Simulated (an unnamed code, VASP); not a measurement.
## BP in VASP and in the unnamed code

File INCAR:

```
SYSTEM = BP
PREC = Accurate
ENCUT = 520
EDIFF = 1E-7
ISMEAR = -1
SIGMA = 0.02
LREAL = .False.
LASPH = .True.
NELM = 60
ALGO = Normal
ISIF = 2
LWAVE = .False.
LCHARG = .False.
GGA = PE
NBANDS = 11
```

KPOINTS

```
regular mesh
0
Gamma
  10 10 10
  0 0 0
```

File POSCAR:

```
BP
1.0
    0.0089910429      2.2659651511      2.2659651511
    2.2659651511      0.0089910429      2.2659651511
    2.2659651511      2.2659651511      0.0089910429
B P
1 1
Direct
    0.0001565426      0.0001565426      0.0001565426
    0.2498434574      0.2498434574      0.2498434574
```

Input for the unnamed code:

```yaml
crystal:
  lattice:
    - [0.0089910429, 2.2659651511, 2.2659651511]
    - [2.2659651511, 0.0089910429, 2.2659651511]
    - [2.2659651511, 2.2659651511, 0.0089910429]
  atoms:
    - { symbol: B, position: [0.0001565426, 0.0001565426, 0.0001565426] }
    - { symbol: P, position: [0.2498434574, 0.2498434574, 0.2498434574] }
kpoints:
  mp_grid: { grid: [10, 10, 10] }
  band_path:
    path:
      - [0.0, 0.0, 0.0]
      - [-0.5, -0.5, 0.0]
      - [-0.375, -0.375, 0.25]
      - [-0.375, 0.0, 0.375]
      - [0.0, 0.0, 0.5]
      - [-0.5, -0.25, 0.25]
      - [0.0, 0.4, 0.4]
    npoints: 1
hamiltonian:
  xc: pbe
scf:
  occupations: { method: fermi_dirac, width: 0.02 }
  n_extra_bands: 4
output:
  forces: true
  stress: true
  eigenvalues: true
  write_density: true
  write_potential: true
  elf: true
  volumetric_format: npy
```

Change from the starting cell: epitaxial_111 strain -0.5%.

Alike in both runs: task single point; functional PBE; k mesh 10 × 10 × 10; occupations fermi-dirac, width 0.02 eV; no spin polarisation.

|  | VASP | unnamed code |
| --- | --- | --- |
| version | VASP 6.6.1 | unnamed code |
| potentials or method | VASP PAW PBE potentials, release 64 (B, P) | plane waves, PAW |
| plane-wave cutoff (eV) | 520 | 420 |
| valence electrons in the cell | 8 | 8 |

|  | VASP | unnamed code | unnamed code less VASP |
| --- | --- | --- | --- |
| gap on the k mesh at the Fermi level (eV) | 1.21 | 1.21 | +0.004 |
| pressure (GPa) | 2.6 | 2.8 | +0.24 |
| traceless stress, the component that is largest in VASP (GPa) | -0.77 | -0.76 | +0.002 |

How long it took:

|  | VASP | unnamed code |
| --- | --- | --- |
| wall time | not given | 4.6 s |
| run on | 1 core | 2 threads |
| processor | Intel Xeon 6975P-C (Granite Rapids) | not recorded |
| launch command | `mpirun -np 1 vasp_std > vasp.out` | `dft run input.yaml --threads 2 --pin off --max-ram 2211MiB --backend cpu --events-out ev --progress --plain --runs-dir out` |

Each run was timed once on a shared host, so it is rough. A run may also have computed things that aren't shown. The unnamed code was a development build.
